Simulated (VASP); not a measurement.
# SrCl2 (Fm-3m) in VASP: notebook

Runs on SrCl2. Level: r2SCAN. Tasks: single point.

Everything below comes from runs of VASP 6.6.1. Logs are shortened: lines on timing, memory, paths and dates and some standing lists are left out, and cuts for length are marked.

**1. The cell of the first run**

The structure is cubic, space group Fm-3m (No. 225). The conventional cell has a = 7.100 Å, b = 7.100 Å, c = 7.100 Å, α = 90.00°, β = 90.00°, γ = 90.00°. Within 4.0 Å of Sr (site symmetry m-3m) lie 8 Cl at 3.07 Å. Within 4.0 Å of Cl (site symmetry -43m) lie 4 Sr at 3.07 Å and 6 Cl at 3.55 Å.

**2. Single point, r2SCAN**

Contents of POSCAR:

```
SrCl2
1.0
    3.5500426136      3.5500426136      0.0000000000
   -3.5500426136      3.5500426136      0.0000000000
    0.0000000000      0.0000000000      7.1000852273
Sr Cl
2 4
Direct
    0.0000000000      0.0000000000      0.0000000000
    0.5000000000      0.5000000000      0.5000000000
    0.0000000000      0.5000000000      0.7500000000
    0.5000000000      0.0000000000      0.7500000000
    0.5000000000      0.0000000000      0.2500000000
    0.0000000000      0.5000000000      0.2500000000
```

Contents of INCAR.step1:

```
SYSTEM = SrCl2
  ALGO = Normal
  EDIFF = 1E-4
  ENCUT = 520
  GGA = PE
  ISMEAR = 0
  LASPH = .True.
  LCHARG = .False.
  LREAL = .False.
  LWAVE = .True.
  NBANDS = 33
  NELM = 60
  PREC = Accurate
  SIGMA = 0.02
```

Contents of INCAR.step2:

```
SYSTEM = SrCl2
  ALGO = Normal
  EDIFF = 1E-6
  ENCUT = 520
  ISIF = 2
  ISMEAR = 0
  ISTART = 1
  LASPH = .True.
  LCHARG = .False.
  LMIXTAU = .True.
  LREAL = .False.
  LWAVE = .False.
  METAGGA = R2SCAN
  NBANDS = 33
  NELM = 60
  PREC = Accurate
  SIGMA = 0.02
```

Contents of KPOINTS:

```
k-points
0
Gamma
  6 6 4
  0 0 0
```

Potentials or basis: VASP PAW PBE potentials, release 64 (Sr_sv, Cl).

The run is started by

```
$ cat potpaw_PBE.64/Sr_sv/POTCAR potpaw_PBE.64/Cl/POTCAR > POTCAR
$ cp INCAR.step1 INCAR
$ mpirun -np 1 vasp_std > vasp.out
$ cp INCAR.step2 INCAR
$ mpirun -np 1 vasp_std > vasp.out
```

OUTCAR:

```text
SYSTEM = SrCl2
   EDIFF = 1E-6
   ENCUT = 520
   ISIF = 2
   ISMEAR = 0
   ISTART = 1
   LASPH = .True.
   LREAL = .False.
   METAGGA = R2SCAN
   NELM = 60
   PREC = Accurate

 ion  position               nearest neighbor table
   1  0.000  0.000  0.000-   3 3.07   4 3.07   5 3.07   6 3.07   3 3.07   6 3.07   4 3.07   5 3.07
                             2 5.02   2 5.02   2 5.02   2 5.02   2 5.02   2 5.02   2 5.02   2 5.02
   2  0.500  0.500  0.500-   3 3.07   4 3.07   5 3.07   6 3.07   4 3.07   5 3.07   3 3.07   6 3.07
                             1 5.02   1 5.02   1 5.02   1 5.02   1 5.02   1 5.02   1 5.02   1 5.02
   3  0.000  0.500  0.750-   1 3.07   2 3.07   1 3.07   2 3.07
   4  0.500  0.000  0.750-   1 3.07   2 3.07   2 3.07   1 3.07
   5  0.500  0.000  0.250-   1 3.07   2 3.07   2 3.07   1 3.07
   6  0.000  0.500  0.250-   1 3.07   2 3.07   1 3.07   2 3.07

  LATTYP: Found a simple tetragonal cell.
 ALAT       =     5.0205184112
 C/A-ratio  =     1.4142135624

  Lattice vectors:

 A1 = (   3.5500426136,   3.5500426136,   0.0000000000)
 A2 = (  -3.5500426136,   3.5500426136,   0.0000000000)
 A3 = (   0.0000000000,   0.0000000000,   7.1000852273)

Analysis of symmetry for initial positions (statically):
=====================================================================
 Subroutine PRICEL returns following result:

  LATTYP: Found a face centered cubic cell.
 ALAT       =     7.1000852272

  Lattice vectors:

 A1 = (   0.0000000000,  -3.5500426136,  -3.5500426136)
 A2 = (   3.5500426136,   0.0000000000,  -3.5500426137)
 A3 = (   3.5500426136,  -3.5500426136,   0.0000000000)

   2 primitive cells build up your supercell.

 Routine SETGRP: Setting up the symmetry group for a
 simple tetragonal supercell.

 Subroutine GETGRP returns: Found 16 space group operations
 (whereof 16 operations were pure point group operations)
 out of a pool of 16 trial point group operations.

The static configuration has the point symmetry D_4h.

Analysis of symmetry for dynamics (positions and initial velocities):
=====================================================================
 Subroutine PRICEL returns following result:

  LATTYP: Found a face centered cubic cell.
 ALAT       =     7.1000852272

  Lattice vectors:

 A1 = (   0.0000000000,  -3.5500426136,  -3.5500426136)
 A2 = (   3.5500426136,   0.0000000000,  -3.5500426137)
 A3 = (   3.5500426136,  -3.5500426136,   0.0000000000)

   2 primitive cells build up your supercell.

 Routine SETGRP: Setting up the symmetry group for a
 simple tetragonal supercell.

 Subroutine GETGRP returns: Found 16 space group operations
 (whereof 16 operations were pure point group operations)
 out of a pool of 16 trial point group operations.

The dynamic configuration has the point symmetry D_4h.

 Subroutine INISYM returns: Found 16 space group operations
 (whereof 16 operations are pure point group operations),
 and found     2 'primitive' translations

----------------------------------------------------------------------------------------

                                     Primitive cell

  volume of cell :      89.4810

  direct lattice vectors                    reciprocal lattice vectors
     0.000000000 -3.550042614 -3.550042614    -0.140843380 -0.140843380 -0.140843380
     3.550042614  0.000000000 -3.550042614     0.140843380  0.140843380 -0.140843380
     3.550042614 -3.550042614  0.000000000     0.140843380 -0.140843380  0.140843380

  length of vectors
     5.020518411  5.020518411  5.020518411     0.243947890  0.243947890  0.243947890

  position of ions in fractional coordinates (direct lattice)
     0.000000000  0.000000000  0.000000000
     0.250000000  0.250000000  0.250000000
     0.750000000  0.750000000  0.750000000

  ion indices of the primitive-cell ions
   primitive index   ion index
                 1           1
                 2           3
                 3           4

----------------------------------------------------------------------------------------

 KPOINTS: k-points

Automatic generation of k-mesh.
 Grid dimensions read from file:
 generate k-points for:    6    6    4

 Generating k-lattice:

  Cartesian coordinates                     Fractional coordinates (reciprocal lattice)
     0.023473897  0.023473897  0.000000000     0.166666667  0.000000000  0.000000000
    -0.023473897  0.023473897  0.000000000     0.000000000  0.166666667  0.000000000
     0.000000000  0.000000000  0.035210845     0.000000000  0.000000000  0.250000000

  Length of vectors
     0.033197103  0.033197103  0.035210845

  Shift w.r.t. Gamma in fractional coordinates (k-lattice)
     0.000000000  0.000000000  0.000000000

 Subroutine IBZKPT returns following result:
 ===========================================

 Found     30 irreducible k-points:

 Following reciprocal coordinates:
            Coordinates               Weight
  0.000000  0.000000  0.000000      1.000000
  0.166667  0.000000  0.000000      4.000000
  0.333333  0.000000  0.000000      4.000000
  0.500000  0.000000  0.000000      2.000000
  0.166667  0.166667  0.000000      4.000000
  0.333333  0.166667  0.000000      8.000000
[... 16 lines left out ...]
  0.333333  0.000000  0.500000      4.000000
  0.500000  0.000000  0.500000      2.000000
 [... further k-points ...]
   k-points           NKPTS =     30   k-points in BZ     NKDIM =     30   number of bands    NBANDS=     33
   number of dos      NEDOS =    301   number of ions     NIONS =      6
   total plane-waves  NPLWV =  86400
   dimension x,y,z NGX =    40 NGY =   40 NGZ =   54
   dimension x,y,z NGXF=    80 NGYF=   80 NGZF=  108
   ions per type =               2   4
   NGX,Y,Z   is equivalent  to a cutoff of  13.25, 13.25, 12.64 a.u.
   NGXF,Y,Z  is equivalent  to a cutoff of  26.49, 26.49, 25.29 a.u.
 SYSTEM =  SrCl2
   PREC   = accura    normal or accurate (medium, high low for compatibility)
   ISTART =      1    job   : 0-new  1-cont  2-samecut
   ICHARG =      0    charge: 1-file 2-atom 10-const
   ISPIN  =      1    spin polarized calculation?
   LNONCOLLINEAR =      F non collinear calculations
   LSORBIT =      F    spin-orbit coupling
   LASPH  =      T    aspherical Exc in radial PAW
   ENCUT  =  520.0 eV  38.22 Ry    6.18 a.u.   9.33  9.33 13.20*2*pi/ulx,y,z
   NELM   =     60;   NELMIN=  2; NELMDL=  0     # of ELM steps
   EDIFF  = 0.1E-05   stopping-criterion for ELM
   LREAL  =      F    real-space projection
   EDIFFG = 0.1E-04   stopping-criterion for IOM
   NSW    =      0    number of steps for IOM
   IBRION =     -1    ionic relax: 0-MD 1-quasi-New 2-CG
   NFREE  =      0    steps in history (QN), initial steepest desc. (CG)
   ISIF   =      2    stress and relaxation
   ISYM   =      2    0-nonsym 1-usesym 2-fastsym
   POTIM  = 0.5000    time-step for ionic-motion
   TEBEG  =    0.0;   TEEND  =   0.0 temperature during run
   PSTRESS=    0.0 pullay stress
   NELECT =      48.0000    total number of electrons
   NUPDOWN=      -1.0000    fix difference up-down
   EMIN   =  10.00;   EMAX   =-10.00  energy-range for DOS
   EFERMI =   0.00;   METHOD = LEGACY
   ISMEAR =     0;   SIGMA  =   0.02  broadening in eV -4-tet -1-fermi 0-gaus
   EFERMI_NEDOS =   21; number of points for ismear=-14 and -15
   IALGO  =     38    algorithm
   IMIX   =      4    mixing-type and parameters
     AMIX     =   0.40;   BMIX     =  1.00
     AMIX_MAG =   1.60;   BMIX_MAG =  1.00
  volume/ion in A,a.u.               =      29.83       201.28
  Fermi-wavevector in a.u.,A,eV,Ry     =   1.055768  1.995112 15.165670  1.114645
  Thomas-Fermi vector in A             =   2.190978
   LORBIT       =      0    0 simple, 1 ext, 2 COOP (PROOUT), +10 PAW based schemes
   METAGGA = R2SCAN    functional components
   LHFCALC =     F    Hartree Fock is set to
   AEXX    =    0.0000 exact exchange contribution
   IVDW    =     0    specifies the selected vdW correction
   LEPSILON=     F    determine dielectric tensor
   LRPA    =     F    only Hartree local field effects (RPA)
 non-spin polarized calculation
 Gauss-broadening in eV      SIGMA  =   0.02
  energy-cutoff  :      520.00
  volume of cell :      178.96
 maximum number of plane-waves:      4900
 NGX is ok and might be reduce to    40

 number of electron      47.9999998 magnetization

 Free energy of the ion-electron system (eV)
  ---------------------------------------------------
  ext. energy  EPLUGINS =         0.00000000
  ---------------------------------------------------
  free energy    TOTEN  =       -71.36012691 eV

  energy without entropy =      -71.36012691  energy(sigma->0) =      -71.36012691

 E-fermi :  -0.4585     XC(G=0):  -8.5256

 val. band max:       -0.5555153962   @ k =   0.5000   0.5000   0.0000
 cond. band min:       5.2164665758   @ k =   0.0000   0.0000   0.0000
 fundamental gap:      5.7719819720
 Fermi energy:        -0.4584843267

 k-point     1 :       0.0000    0.0000    0.0000
  band No.  band energies     occupation
      1     -34.6860      2.00000
      2     -34.6829      2.00000
      3     -16.3069      2.00000
      4     -16.0590      2.00000
      5     -16.0590      2.00000
      6     -16.0342      2.00000
[... 25 lines left out ...]
     32       7.9925      0.00000
     33       8.6080      0.00000

 k-point     2 :       0.1667    0.0000    0.0000
  band No.  band energies     occupation
      1     -34.6856      2.00000
      2     -34.6829      2.00000
      3     -16.2768      2.00000
      4     -16.0944      2.00000
      5     -16.0788      2.00000
      6     -16.0568      2.00000
[... 25 lines left out ...]
     32       8.0353      0.00000
     33       8.2453      0.00000
[... 754 lines left out ...]
     32       8.1174      0.00000
     33       8.4240      0.00000

 k-point    24 :       0.5000    0.0000    0.5000
  band No.  band energies     occupation
      1     -34.6836      2.00000
      2     -34.6836      2.00000
      3     -16.2564      2.00000
      4     -16.2564      2.00000
      5     -16.0446      2.00000
      6     -16.0446      2.00000
[... 25 lines left out ...]
     32       7.5973      0.00000
     33       8.5517      0.00000

 [... further k-points ...]

------------------------ aborting loop because EDIFF is reached ----------------------------------------

  FORCE on cell =-STRESS in cart. coord.  units (eV):
  Direction    XX          YY          ZZ          XY          YZ          ZX
  --------------------------------------------------------------------------------------
  -------------------------------------------------------------------------------------
  Total       -1.6826088     -1.6826088     -1.6826324      0.0000000      0.0000000     -0.0000000
  in kB      -15.0637486    -15.0637486    -15.0639594      0.0000000      0.0000000     -0.0000000
  external PRESSURE =     -15.0638189 kB  Pullay stress =       0.0000000 kB

 VOLUME and BASIS-vectors are now :
 -----------------------------------------------------------------------------
  energy-cutoff  :      520.00
  volume of cell :      178.96
      direct lattice vectors                 reciprocal lattice vectors
     3.550042614  3.550042614  0.000000000     0.140843380  0.140843380  0.000000000
    -3.550042614  3.550042614  0.000000000    -0.140843380  0.140843380  0.000000000
     0.000000000  0.000000000  7.100085227     0.000000000  0.000000000  0.140843380

 POSITION                                       TOTAL-FORCE (eV/Angst)
 -----------------------------------------------------------------------------------
      0.00000      0.00000      0.00000        -0.000000      0.000000     -0.000000
      0.00000      3.55004      3.55004         0.000000      0.000000      0.000000
     -1.77502      1.77502      5.32506        -0.000000     -0.000000     -0.000000
      1.77502      1.77502      5.32506         0.000000     -0.000000      0.000000
      1.77502      1.77502      1.77502         0.000000     -0.000000     -0.000000
     -1.77502      1.77502      1.77502        -0.000000     -0.000000      0.000000
 -----------------------------------------------------------------------------------
    total drift:                               -0.000000      0.000000     -0.000000

  FREE ENERGIE OF THE ION-ELECTRON SYSTEM (eV)
  ---------------------------------------------------
  free  energy   TOTEN  =       -71.3601269076 eV

  energy  without entropy=      -71.3601269076  energy(sigma->0) =      -71.36012691
```

Run time: 8.8 min. Hardware: 1 thread of Intel Xeon Platinum 8259CL at 2.50GHz (Skylake/Cascade Lake), shared host; peak memory 0.4 GiB.

Results:

```
Free energy            : -71.3601 eV
Pressure               : -1.5 GPa
Band gap on the k mesh : 5.77 eV
```

Levels at points of the mesh, in eV from the valence-band top:
```csv
k point,band 21,band 22,band 23,band 24,band 25,band 26,band 27,band 28
"(0.00, 0.00, 0.00)",-0.33,-0.33,-0.33,0.00,5.77,6.01,6.70,6.70
"(0.50, 0.00, 0.00)",-1.00,-1.00,-0.25,-0.25,6.74,6.74,7.37,7.37
"(0.50, 0.50, 0.00)",-0.36,-0.36,0.00,0.00,6.01,6.01,7.64,7.64
"(0.00, 0.00, 0.50)",-0.31,-0.31,-0.31,-0.31,6.60,6.60,7.15,7.15
"(0.50, 0.00, 0.50)",-1.00,-1.00,-1.00,-1.00,7.24,7.24,7.24,7.24
"(0.50, 0.50, 0.50)",-0.28,-0.28,-0.10,-0.10,6.66,6.66,7.53,7.53
```

Caveat: the PAW data sets were made with another functional, which shifts forces and pressure a little. r2SCAN opens gaps a little over a GGA but as a rule still falls short of measured ones.

**3. Single point, r2SCAN (equal strain along all axes, cell held: +3.0 %)**

POSCAR, as its differences from that of step 2:

```diff
@@ -2,5 +2,5 @@
 1.0
-    3.5500426136      3.5500426136      0.0000000000
-   -3.5500426136      3.5500426136      0.0000000000
-    0.0000000000      0.0000000000      7.1000852273
+    3.6025062976      3.6025062976      0.0000000000
+   -3.6025062976      3.6025062976      0.0000000000
+    0.0000000000      0.0000000000      7.2050125952
 Sr Cl
```

Contents of INCAR.step1:

```
PREC = Accurate ; ENCUT = 520
ISMEAR = 0 ; SIGMA = 0.02
LREAL = False ; LASPH = True
NELM = 60 ; NBANDS = 33
GGA = PE ; ALGO = Normal
EDIFF = 1E-4 ; LWAVE = True
LCHARG = False
```

Contents of INCAR.step2:

```
PREC = Accurate ; ENCUT = 520
EDIFF = 1E-6 ; ISMEAR = 0
SIGMA = 0.02 ; LREAL = False
LASPH = True ; NELM = 60
ALGO = Normal ; ISIF = 2
LWAVE = False ; LCHARG = False
METAGGA = R2SCAN ; LMIXTAU = True
NBANDS = 33 ; ISTART = 1
```

Contents of KPOINTS:

```
Automatic mesh
0
Gamma
  6 6 4
```

Potentials or basis: VASP PAW PBE potentials, release 64 (Sr_sv, Cl).

The run is started by

```
$ cat potpaw_PBE.64/Sr_sv/POTCAR potpaw_PBE.64/Cl/POTCAR > POTCAR
$ cp INCAR.step1 INCAR
$ mpirun -np 1 vasp_std > vasp.out
$ cp INCAR.step2 INCAR
$ mpirun -np 1 vasp_std > vasp.out
```

It took 9.5 min on 1 thread of Intel Xeon Platinum 8259CL at 2.50GHz (Skylake/Cascade Lake), shared host; peak memory 0.4 GiB.

The run converged. Its results:

| Quantity | Value |
| --- | --- |
| Free energy | -71.2562 eV |
| Pressure | -2.7 GPa |
| Band gap on the k mesh | 5.61 eV |

Levels at points of the mesh, in eV from the valence-band top:
```csv
k point,band 20,band 21,band 22,band 23,band 24,band 25,band 26,band 27,band 28,band 29
"(0.00, 0.00, 0.00)",-0.33,-0.31,-0.31,-0.31,0.00,5.61,6.02,6.69,6.69,7.51
"(0.50, 0.00, 0.00)",-1.12,-0.94,-0.94,-0.24,-0.24,6.71,6.71,7.29,7.29,7.56
"(0.50, 0.50, 0.00)",-0.33,-0.33,-0.33,0.00,0.00,6.02,6.02,7.51,7.51,7.96
"(0.00, 0.00, 0.50)",-1.02,-0.30,-0.30,-0.30,-0.30,6.57,6.57,6.98,6.98,7.19
"(0.50, 0.00, 0.50)",-1.17,-0.94,-0.94,-0.94,-0.94,7.19,7.19,7.19,7.19,7.90
"(0.50, 0.50, 0.50)",-1.07,-0.25,-0.25,-0.09,-0.09,6.63,6.63,7.45,7.45,7.68
```

Caveat: the cell differs from its parent crystal (equal strain along all axes, cell held: +3.0 %); the PAW data sets were made with another functional, which shifts forces and pressure a little.

**4. Single point, r2SCAN (equal strain along all axes, cell held: +4.5 %)**

POSCAR, as its differences from that of step 3:

```diff
@@ -2,5 +2,5 @@
 1.0
-    3.6025062976      3.6025062976      0.0000000000
-   -3.6025062976      3.6025062976      0.0000000000
-    0.0000000000      0.0000000000      7.2050125952
+    3.6549699815      3.6549699815      0.0000000000
+   -3.6549699815      3.6549699815      0.0000000000
+    0.0000000000      0.0000000000      7.3099399631
 Sr Cl
```

Contents of INCAR.step1:

```
SYSTEM = SrCl2
  ALGO = Normal
  EDIFF = 1E-4
  ENCUT = 520
  GGA = PE
  ISMEAR = 0
  LASPH = .TRUE.
  LCHARG = .FALSE.
  LREAL = .FALSE.
  LWAVE = .TRUE.
  NBANDS = 33
  NELM = 60
  PREC = Accurate
  SIGMA = 0.02
```

Contents of INCAR.step2:

```
SYSTEM = SrCl2
  ALGO = Normal
  EDIFF = 1E-6
  ENCUT = 520
  ISIF = 2
  ISMEAR = 0
  ISTART = 1
  LASPH = .TRUE.
  LCHARG = .FALSE.
  LMIXTAU = .TRUE.
  LREAL = .FALSE.
  LWAVE = .FALSE.
  METAGGA = R2SCAN
  NBANDS = 33
  NELM = 60
  PREC = Accurate
  SIGMA = 0.02
```

Contents of KPOINTS:

```
k-points
0
G
  6 6 4
  0 0 0
```

The run is started by

```
$ cat potpaw_PBE.64/Sr_sv/POTCAR potpaw_PBE.64/Cl/POTCAR > POTCAR
$ cp INCAR.step1 INCAR
$ mpirun -np 1 vasp_std > vasp.out
$ cp INCAR.step2 INCAR
$ mpirun -np 1 vasp_std > vasp.out
```

Run time: 10 min. Hardware: 1 thread of Intel Xeon Platinum 8259CL at 2.50GHz (Skylake/Cascade Lake), shared host; peak memory 0.41 GiB.

Results (log left out):

```yaml
Free_energy: -71.0928 eV
Pressure: -3.7 GPa
Band_gap_on_the_k_mesh: 5.46 eV
```

Levels at points of the mesh, in eV from the valence-band top:
| k point | band 21 | band 22 | band 23 | band 24 | band 25 | band 26 | band 27 | band 28 |
| --- | --- | --- | --- | --- | --- | --- | --- | --- |
| (0.00, 0.00, 0.00) | -0.29 | -0.29 | -0.29 | 0.00 | 5.46 | 6.02 | 6.67 | 6.67 |
| (0.50, 0.00, 0.00) | -0.89 | -0.89 | -0.22 | -0.22 | 6.68 | 6.68 | 7.21 | 7.21 |
| (0.50, 0.50, 0.00) | -0.31 | -0.31 | 0.00 | 0.00 | 6.02 | 6.02 | 7.39 | 7.39 |
| (0.00, 0.00, 0.50) | -0.28 | -0.28 | -0.28 | -0.28 | 6.51 | 6.51 | 6.82 | 6.82 |
| (0.50, 0.00, 0.50) | -0.89 | -0.89 | -0.89 | -0.89 | 7.12 | 7.12 | 7.12 | 7.12 |
| (0.50, 0.50, 0.50) | -0.23 | -0.23 | -0.08 | -0.08 | 6.60 | 6.60 | 7.36 | 7.36 |

Caveat: the cell differs from its parent crystal (equal strain along all axes, cell held: +4.5 %); the cell stands under tension; the PAW data sets were made with another functional, which shifts forces and pressure a little. A k mesh can miss the band edges.

**5. Overview**

| cell | gap on the mesh (eV) | pressure (GPa) |
| --- | --- | --- |
| a = 5.021, b = 5.021, c = 7.100 Å, 6 atoms | 5.77 | -1.5 |
| a = 5.095, b = 5.095, c = 7.205 Å, 6 atoms | 5.61 | -2.7 |
| a = 5.169, b = 5.169, c = 7.310 Å, 6 atoms | 5.46 | -3.7 |

Alike in all rows: task single point; level r2SCAN; potentials or basis VASP PAW PBE potentials, release 64 (Sr_sv, Cl); no spin polarisation; k mesh 6 × 6 × 4; cutoff (eV) 520; smearing gaussian 0.02 eV.

Caveats: the PAW data sets were made with another functional, which shifts forces and pressure a little; the cell stands under tension (at least some runs).

Total energies depend on the potentials used, so only differences within one code and one set of settings carry meaning.
